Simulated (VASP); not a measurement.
Input of a VASP 6.6.1 run:

INCAR

```
PREC     = Accurate       # precision mode
ENCUT    = 520            # plane-wave cutoff, eV
EDIFF    = 1E-7           # SCF threshold, eV
ISMEAR   = -1             # smearing method
SIGMA    = 0.08           # smearing width, eV
LREAL    = False          # projectors in reciprocal space
LASPH    = True           # aspherical terms in the spheres
NELM     = 60             # most SCF steps
ALGO     = Normal         # electronic algorithm
ISIF     = 2              # what is computed and relaxed
LWAVE    = False          # write WAVECAR
LCHARG   = False          # write CHGCAR
GGA      = PS             # functional
NBANDS   = 12             # bands
```

Contents of KPOINTS:

```
Automatic mesh
0
Gamma
  13 13 12
```

Contents of POSCAR:

```
La
1.0
    3.2863709126      0.0000000000      0.0000000000
   -1.6431854563      2.8460806966      0.0000000000
    0.0000000000      0.0000000000      3.2116710629
La
1
Direct
    0.0000000000      0.0000000000      0.0000000000
```

Potentials or basis: VASP PAW PBE potentials, release 64 (La).

Command:

```bash
$ cat potpaw_PBE.64/La/POTCAR > POTCAR
$ mpirun -np 1 vasp_std > vasp.out
```

Problem. What does it give for the band gap on the k mesh?

Solution. Zero (an odd number of electrons rules out a gap without spin polarisation).

Problem. What does it give for the pressure?

Solution. 4.1 GPa.

Caveat: the cell stands under pressure; the PAW data sets were made with another functional, which shifts forces and pressure a little; spin-orbit coupling is left out, which moves the levels of the heavy elements.

A run of the PBEsol single point behind this took 19 s of wall time on one MPI rank of Intel Xeon 8481C. The host was shared with other jobs, which can slow a run.
